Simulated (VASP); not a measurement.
A run of VASP 6.6.1 is set up as follows.

The input INCAR:

```
PREC = Accurate ; ENCUT = 520
EDIFF = 1E-6 ; ISMEAR = 1
SIGMA = 0.15 ; LREAL = False
LASPH = True ; NELM = 80
ALGO = Normal ; ISIF = 2
LWAVE = False ; LCHARG = False
GGA = B5 ; ALDAX = 1.0
AGGAX = 1.0 ; AGGAC = 1.0
ALDAC = 0.0 ; IVDW = 12
VDW_S6 = 1.0 ; VDW_S8 = 2.6996
VDW_A1 = 0.4298 ; VDW_A2 = 4.2359
NBANDS = 22
```

The input KPOINTS:

```
regular mesh
0
Gamma
  13 13 7
```

Contents of POSCAR:

```
Rh
1.0
    2.7072299166      0.0000002862      0.0000000000
   -1.3536152061      2.3445297386      0.0000000000
    0.0000000000      0.0000000000      4.3690656728
Rh
2
Direct
    0.6666666667      0.3333333333      0.7500000000
    0.3333333333      0.6666666667      0.2500000000
```

Potentials or basis: VASP PAW PBE potentials, release 64 (Rh_pv).

Run with:

```console
$ cat potpaw_PBE.64/Rh_pv/POTCAR > POTCAR
$ mpirun -np 1 vasp_std > vasp.out
```

What does it give for the dispersion energy per atom?

-1.480 eV.

Estimate the pressure.

0.6 GPa.

Stress tensor (GPa, compression positive):
```
0.52 0.00 0.00
0.00 0.52 0.00
0.00 0.00 0.83
```

Caveat: the dispersion term is far too large for a dense solid, which distorts pressure and volume; the PAW data sets were made with another functional, which shifts forces and pressure a little.

The BLYP+D3(BJ) single point behind this (2 atoms in its input) needed 60 s on one MPI rank of Intel Xeon Platinum 8488C (Sapphire Rapids). The host was shared with other jobs.
